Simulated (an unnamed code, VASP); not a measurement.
## One calculation of Cu, two programs

```xyz
1
Lattice="-1.3843 1.3843 1.3404 1.3843 -1.3843 1.3404 1.3843 1.3843 -1.3404" Properties=species:S:1:pos:R:3 pbc="T T T"
Cu    0.0000    0.0000    0.0000
```

Alike in both runs: task single point; functional LDA; k mesh 24 × 24 × 24; occupations gaussian, width 0.15 eV; no spin polarisation.

|  | VASP | unnamed code |
| --- | --- | --- |
| version | VASP 6.6.1 | unnamed code |
| potentials or method | VASP PAW LDA potentials, release 64 (Cu_sv_GW) | scalar-relativistic, plane waves, PAW |
| plane-wave cutoff (eV) | 820 | 520 |
| valence electrons in the cell | 19 | 19 |

```tsv
	VASP	unnamed code	unnamed code less VASP
gap on the k mesh at the Fermi level (eV)	none	none	-
pressure (GPa)	12.6	13.3	+0.68
```

The unnamed code warns that its potentials were made for another functional, while VASP's fit it. LDA's correlation is that of Perdew and Zunger in VASP and of Perdew and Wang (1992) in the unnamed code. A gap of «none» marks a metal or a gap that the smearing closes.

Run times:

- unnamed code: 4 s of wall time on 1 thread of an AMD EPYC 9R45 (Zen 5), started by `dft run input.yaml --threads 1 --pin off --max-ram 2048MiB --backend cpu --events-out ev --progress --plain --runs-dir out`.

Each run was timed once on a shared host, so it is rough. A time includes anything else that the run computed. The unnamed code was a development build.
